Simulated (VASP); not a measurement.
# ZrSi7 (P6mm) in VASP: single point with PBE

Aim: the single point of ZrSi7 with PBE.

Program: VASP 6.6.1. These are calculated values, not measurements. Logs are shortened: lines on timing, memory, paths and dates and some standing lists are left out, and cuts for length are marked.

## 1. The cell of the first run

The structure is hexagonal, space group P6mm (No. 183). Conventional cell: a = 6.894 Å, b = 6.894 Å, c = 5.738 Å, α = 90.00°, β = 90.00°, γ = 120.00°. Zr (site symmetry 6mm) has 8 Si at 2.80 to 2.94 Å within 3.7 Å. Within 3.0 Å of Si (site symmetry m) lie 4 Si at 2.27 to 2.62 Å and 1 Zr at 2.80 Å. Within 3.5 Å of Si (site symmetry 6mm) lie 6 Si at 2.62 Å and 2 Zr at 2.80 to 2.94 Å.

The cell was generated, and may not be a known phase.

## 2. Single point, PBE

INCAR reads:

```
PREC = Accurate
ENCUT = 500
EDIFF = 1E-6
ISMEAR = 0
SIGMA = 0.2
LREAL = F
LASPH = T
NELM = 120
ALGO = Normal
ISIF = 2
LWAVE = F
LCHARG = F
GGA = PE
NBANDS = 30
GGA_COMPAT = F
```

KPOINTS reads:

```
Automatic mesh
0
Gamma
  4 4 3
```

POSCAR reads:

```
ZrSi7
1.0
    6.8943164165      0.0000000000      0.0000000000
   -3.4471582082      5.9706531584      0.0000000000
    0.0000000000      0.0000000000      5.7384329637
Zr Si
1 7
Direct
    0.0000000000      0.0000000000      0.7953119191
    0.6702429697      0.0000000000      0.0814891078
    0.0000000000      0.6702429697      0.0814891078
    0.3297570303      0.3297570303      0.0814891078
    0.3297570303      0.0000000000      0.0814891078
    0.0000000000      0.3297570303      0.0814891078
    0.6702429697      0.6702429697      0.0814891078
    0.0000000000      0.0000000000      0.3076881943
```

Potentials or basis: VASP PAW PBE potentials, release 64 (Zr_sv, Si).

Started as:

```sh
$ cat potpaw_PBE.64/Zr_sv/POTCAR potpaw_PBE.64/Si/POTCAR > POTCAR
$ mpirun -np 1 vasp_std > vasp.out
```

OUTCAR:

```text
PREC = Accurate
   ENCUT = 500
   EDIFF = 1E-6
   ISMEAR = 0
   LREAL = F
   LASPH = T
   NELM = 120
   ISIF = 2
   GGA = PE

 ion  position               nearest neighbor table
   1  0.000  0.000  0.795-   8 2.80   6 2.80   3 2.80   2 2.80   5 2.80   7 2.80   4 2.80   8 2.94

   2  0.670  0.000  0.081-   7 2.27   6 2.27   5 2.35   8 2.62   1 2.80
   3  0.000  0.670  0.081-   7 2.27   5 2.27   6 2.35   8 2.62   1 2.80
   4  0.330  0.330  0.081-   5 2.27   6 2.27   7 2.35   8 2.62   1 2.80
   5  0.330  0.000  0.081-   4 2.27   3 2.27   2 2.35   8 2.62   1 2.80
   6  0.000  0.330  0.081-   4 2.27   2 2.27   3 2.35   8 2.62   1 2.80
   7  0.670  0.670  0.081-   2 2.27   3 2.27   4 2.35   8 2.62   1 2.80
   8  0.000  0.000  0.308-   3 2.62   6 2.62   5 2.62   2 2.62   4 2.62   7 2.62   1 2.80   1 2.94

  LATTYP: Found a hexagonal cell.
 ALAT       =     6.8943164165
 C/A-ratio  =     0.8323425583

  Lattice vectors:

 A1 = (   6.8943164165,   0.0000000000,   0.0000000000)
 A2 = (  -3.4471582082,   5.9706531584,   0.0000000000)
 A3 = (   0.0000000000,   0.0000000000,   5.7384329637)

Analysis of symmetry for initial positions (statically):
=====================================================================
 Subroutine PRICEL returns:
 Original cell was already a primitive cell.

 Routine SETGRP: Setting up the symmetry group for a
 hexagonal supercell.

 Subroutine GETGRP returns: Found 12 space group operations
 (whereof 12 operations were pure point group operations)
 out of a pool of 24 trial point group operations.

The static configuration has the point symmetry C_6v.

Analysis of symmetry for dynamics (positions and initial velocities):
=====================================================================
 Subroutine PRICEL returns:
 Original cell was already a primitive cell.

 Routine SETGRP: Setting up the symmetry group for a
 hexagonal supercell.

 Subroutine GETGRP returns: Found 12 space group operations
 (whereof 12 operations were pure point group operations)
 out of a pool of 24 trial point group operations.

The dynamic configuration has the point symmetry C_6v.

 Subroutine INISYM returns: Found 12 space group operations
 (whereof 12 operations are pure point group operations),
 and found     1 'primitive' translations

----------------------------------------------------------------------------------------

                                     Primitive cell

  volume of cell :     236.2144

  direct lattice vectors                    reciprocal lattice vectors
     6.894316416  0.000000000  0.000000000     0.145047013  0.083742932  0.000000000
    -3.447158208  5.970653158  0.000000000     0.000000000  0.167485864  0.000000000
     0.000000000  0.000000000  5.738432964     0.000000000  0.000000000  0.174263602

  length of vectors
     6.894316416  6.894316416  5.738432964     0.167485864  0.167485864  0.174263602

  position of ions in fractional coordinates (direct lattice)
     0.000000000  0.000000000  0.795311919
     0.670242970  0.000000000  0.081489108
     0.000000000  0.670242970  0.081489108
     0.329757030  0.329757030  0.081489108
     0.329757030  0.000000000  0.081489108
     0.000000000  0.329757030  0.081489108
     0.670242970  0.670242970  0.081489108
     0.000000000  0.000000000  0.307688194

  ion indices of the primitive-cell ions
   primitive index   ion index
                 1           1
                 2           2
                 3           3
                 4           4
                 5           5
                 6           6
                 7           7
                 8           8

----------------------------------------------------------------------------------------

 KPOINTS: Automatic mesh

Automatic generation of k-mesh.
 Grid dimensions read from file:
 generate k-points for:    4    4    3

 Generating k-lattice:

  Cartesian coordinates                     Fractional coordinates (reciprocal lattice)
     0.036261753  0.020935733  0.000000000     0.250000000  0.000000000  0.000000000
     0.000000000  0.041871466  0.000000000     0.000000000  0.250000000  0.000000000
     0.000000000  0.000000000  0.058087867     0.000000000  0.000000000  0.333333333

  Length of vectors
     0.041871466  0.041871466  0.058087867

  Shift w.r.t. Gamma in fractional coordinates (k-lattice)
     0.000000000  0.000000000  0.000000000

 Subroutine IBZKPT returns following result:
 ===========================================

 Found      8 irreducible k-points:

 Following reciprocal coordinates:
            Coordinates               Weight
  0.000000  0.000000  0.000000      1.000000
  0.250000 -0.000000  0.000000      6.000000
  0.500000 -0.000000  0.000000      3.000000
  0.250000  0.250000  0.000000      6.000000
  0.000000  0.000000  0.333333      2.000000
  0.250000 -0.000000  0.333333     12.000000
  0.500000 -0.000000  0.333333      6.000000
  0.250000  0.250000  0.333333     12.000000
   k-points           NKPTS =      8   k-points in BZ     NKDIM =      8   number of bands    NBANDS=     30
   number of dos      NEDOS =    301   number of ions     NIONS =      8
   total plane-waves  NPLWV = 105000
   dimension x,y,z NGX =    50 NGY =   50 NGZ =   42
   dimension x,y,z NGXF=   100 NGYF=  100 NGZF=   84
   ions per type =               1   7
   NGX,Y,Z   is equivalent  to a cutoff of  12.06, 12.06, 12.17 a.u.
   NGXF,Y,Z  is equivalent  to a cutoff of  24.11, 24.11, 24.34 a.u.
 SYSTEM =  unknown system
   PREC   = accura    normal or accurate (medium, high low for compatibility)
   ISTART =      0    job   : 0-new  1-cont  2-samecut
   ICHARG =      2    charge: 1-file 2-atom 10-const
   ISPIN  =      1    spin polarized calculation?
   LNONCOLLINEAR =      F non collinear calculations
   LSORBIT =      F    spin-orbit coupling
   LASPH  =      T    aspherical Exc in radial PAW
   ENCUT  =  500.0 eV  36.75 Ry    6.06 a.u.  12.57 12.57 10.46*2*pi/ulx,y,z
   NELM   =    120;   NELMIN=  2; NELMDL= -5     # of ELM steps
   EDIFF  = 0.1E-05   stopping-criterion for ELM
   LREAL  =      F    real-space projection
   EDIFFG = 0.1E-04   stopping-criterion for IOM
   NSW    =      0    number of steps for IOM
   IBRION =     -1    ionic relax: 0-MD 1-quasi-New 2-CG
   NFREE  =      0    steps in history (QN), initial steepest desc. (CG)
   ISIF   =      2    stress and relaxation
   ISYM   =      2    0-nonsym 1-usesym 2-fastsym
   POTIM  = 0.5000    time-step for ionic-motion
   TEBEG  =    0.0;   TEEND  =   0.0 temperature during run
   PSTRESS=    0.0 pullay stress
   NELECT =      40.0000    total number of electrons
   NUPDOWN=      -1.0000    fix difference up-down
   EMIN   =  10.00;   EMAX   =-10.00  energy-range for DOS
   EFERMI =   0.00;   METHOD = LEGACY
   ISMEAR =     0;   SIGMA  =   0.20  broadening in eV -4-tet -1-fermi 0-gaus
   EFERMI_NEDOS =   21; number of points for ismear=-14 and -15
   IALGO  =     38    algorithm
   IMIX   =      4    mixing-type and parameters
     AMIX     =   0.40;   BMIX     =  1.00
     AMIX_MAG =   1.60;   BMIX_MAG =  1.00
  volume/ion in A,a.u.               =      29.53       199.26
  Fermi-wavevector in a.u.,A,eV,Ry     =   0.905717  1.711558 11.161185  0.820324
  Thomas-Fermi vector in A             =   2.029319
   LORBIT       =      0    0 simple, 1 ext, 2 COOP (PROOUT), +10 PAW based schemes
   GGA     = PE    functional components
   LHFCALC =     F    Hartree Fock is set to
   AEXX    =    0.0000 exact exchange contribution
   IVDW    =     0    specifies the selected vdW correction
   LEPSILON=     F    determine dielectric tensor
   LRPA    =     F    only Hartree local field effects (RPA)
 non-spin polarized calculation
 Gauss-broadening in eV      SIGMA  =   0.20
  energy-cutoff  :      500.00
  volume of cell :      236.21
 maximum number of plane-waves:      6057
   NGX = 25   NGY = 25   NGZ = 21

 number of electron      40.0000000 magnetization

 Free energy of the ion-electron system (eV)
  ---------------------------------------------------
  ext. energy  EPLUGINS =         0.00000000
  ---------------------------------------------------
  free energy    TOTEN  =       -41.72260272 eV

  energy without entropy =      -41.61432693  energy(sigma->0) =      -41.66846483

 E-fermi :   3.2934     XC(G=0):  -7.5818

 val. band max:        3.2392241113   @ k =   0.2500   0.2500   0.0000
 cond. band min:       3.3349145667   @ k =   0.5000  -0.0000   0.3333
 fundamental gap:      0.0956904554
 Fermi energy:         3.2933701776

 k-point     1 :       0.0000    0.0000    0.0000
  band No.  band energies     occupation
      1     -45.8115      2.00000
      2     -24.0594      2.00000
      3     -23.8226      2.00000
      4     -23.8226      2.00000
      5      -8.9766      2.00000
      6      -5.9062      2.00000
[... 22 lines left out ...]
     29       6.5569      0.00000
     30       7.6599      0.00000

 k-point     2 :       0.2500   -0.0000    0.0000
  band No.  band energies     occupation
      1     -45.8115      2.00000
      2     -24.0594      2.00000
      3     -23.8227      2.00000
      4     -23.8227      2.00000
      5      -8.8061      2.00000
      6      -6.7431      2.00000
[... 22 lines left out ...]
     29       6.3384      0.00000
     30       6.6414      0.00000

 k-point     3 :       0.5000   -0.0000    0.0000
  band No.  band energies     occupation
      1     -45.8115      2.00000
      2     -24.0593      2.00000
      3     -23.8227      2.00000
      4     -23.8227      2.00000
      5      -8.5451      2.00000
      6      -7.3621      2.00000
[... 22 lines left out ...]
     29       6.3145      0.00000
     30       6.7766      0.00000

 k-point     4 :       0.2500    0.2500    0.0000
  band No.  band energies     occupation
      1     -45.8115      2.00000
      2     -24.0593      2.00000
      3     -23.8227      2.00000
      4     -23.8227      2.00000
      5      -8.5573      2.00000
      6      -7.1502      2.00000
[... 22 lines left out ...]
     29       6.7066      0.00000
     30       6.8475      0.00000

 k-point     5 :       0.0000    0.0000    0.3333
  band No.  band energies     occupation
      1     -45.8115      2.00000
      2     -24.0615      2.00000
      3     -23.8226      2.00000
      4     -23.8226      2.00000
      5      -8.9019      2.00000
      6      -5.9181      2.00000
[... 22 lines left out ...]
     29       7.0504      0.00000
     30       7.3211      0.00000

 k-point     6 :       0.2500   -0.0000    0.3333
  band No.  band energies     occupation
      1     -45.8115      2.00000
      2     -24.0615      2.00000
      3     -23.8226      2.00000
      4     -23.8226      2.00000
      5      -8.7267      2.00000
      6      -6.7312      2.00000
[... 22 lines left out ...]
     29       6.5763      0.00000
     30       6.7099      0.00000

 k-point     7 :       0.5000   -0.0000    0.3333
  band No.  band energies     occupation
      1     -45.8115      2.00000
      2     -24.0614      2.00000
      3     -23.8226      2.00000
      4     -23.8226      2.00000
      5      -8.4503      2.00000
      6      -7.3593      2.00000
[... 22 lines left out ...]
     29       6.6451      0.00000
     30       6.8039      0.00000

 k-point     8 :       0.2500    0.2500    0.3333
  band No.  band energies     occupation
      1     -45.8115      2.00000
      2     -24.0614      2.00000
      3     -23.8226      2.00000
      4     -23.8226      2.00000
      5      -8.4649      2.00000
      6      -7.1421      2.00000
[... 22 lines left out ...]
     29       7.0425      0.00000
     30       7.1835      0.00000

------------------------ aborting loop because EDIFF is reached ----------------------------------------

  FORCE on cell =-STRESS in cart. coord.  units (eV):
  Direction    XX          YY          ZZ          XY          YZ          ZX
  --------------------------------------------------------------------------------------
  -------------------------------------------------------------------------------------
  Total        1.0434306      1.0434306      0.3356219      0.0000000      0.0000000     -0.0000000
  in kB        7.0773028      7.0773028      2.2764310      0.0000000      0.0000000     -0.0000000
  external PRESSURE =       5.4770122 kB  Pullay stress =       0.0000000 kB

 VOLUME and BASIS-vectors are now :
 -----------------------------------------------------------------------------
  energy-cutoff  :      500.00
  volume of cell :      236.21
      direct lattice vectors                 reciprocal lattice vectors
     6.894316416  0.000000000  0.000000000     0.145047013  0.083742932  0.000000000
    -3.447158208  5.970653158  0.000000000     0.000000000  0.167485864  0.000000000
     0.000000000  0.000000000  5.738432964     0.000000000  0.000000000  0.174263602

 POSITION                                       TOTAL-FORCE (eV/Angst)
 -----------------------------------------------------------------------------------
      0.00000      0.00000      4.56384         0.000000     -0.000000      0.042145
      4.62087      0.00000      0.46762         0.058403      0.000000      0.000822
     -2.31043      4.00179      0.46762        -0.029201      0.050578      0.000822
      1.13672      1.96886      0.46762        -0.029201     -0.050578      0.000822
      2.27345      0.00000      0.46762        -0.058403     -0.000000      0.000822
     -1.13672      1.96886      0.46762         0.029201     -0.050578      0.000822
      2.31043      4.00179      0.46762         0.029201      0.050578      0.000822
      0.00000      0.00000      1.76565         0.000000     -0.000000     -0.047080
 -----------------------------------------------------------------------------------
    total drift:                               -0.000000     -0.000000     -0.000380

  FREE ENERGIE OF THE ION-ELECTRON SYSTEM (eV)
  ---------------------------------------------------
  free  energy   TOTEN  =       -41.7226027193 eV

  energy  without entropy=      -41.6143269307  energy(sigma->0) =      -41.66846483
```

It took 68 s on 1 thread of Intel Xeon 8481C, shared host; peak memory 0.32 GiB.

What came out:

```yaml
Free_energy: -41.7226 eV
Pressure: 0.5 GPa
Largest_force: 0.058 eV/Å
Band_gap_on_the_k_mesh: zero (bands 20 and 21 overlap by 0.32 eV)
```

Forces on the atoms (eV/Å):
```
Zr   0.000  0.000  0.042
Si   0.058  0.000  0.001
Si  -0.029  0.051  0.001
Si  -0.029 -0.051  0.001
Si  -0.058  0.000  0.001
Si   0.029 -0.051  0.001
Si   0.029  0.051  0.001
Si   0.000  0.000 -0.047
```

Levels at points of the mesh, in eV from the Fermi level:
| k point | band 16 | band 17 | band 18 | band 19 | band 20 | band 21 | band 22 | band 23 | band 24 | band 25 |
| --- | --- | --- | --- | --- | --- | --- | --- | --- | --- | --- |
| (0.00, 0.00, 0.00) | -2.23 | -2.23 | -0.69 | -0.69 | -0.06 | -0.06 | 0.16 | 0.43 | 1.73 | 1.84 |
| (0.50, 0.00, 0.00) | -2.46 | -2.12 | -1.07 | -0.42 | 0.21 | 0.25 | 0.38 | 0.41 | 1.07 | 1.60 |

Caveat: the k points lie up to 0.36 Å⁻¹ apart.

The gap in the log of VASP goes by the Fermi energy; the results here count the filled bands.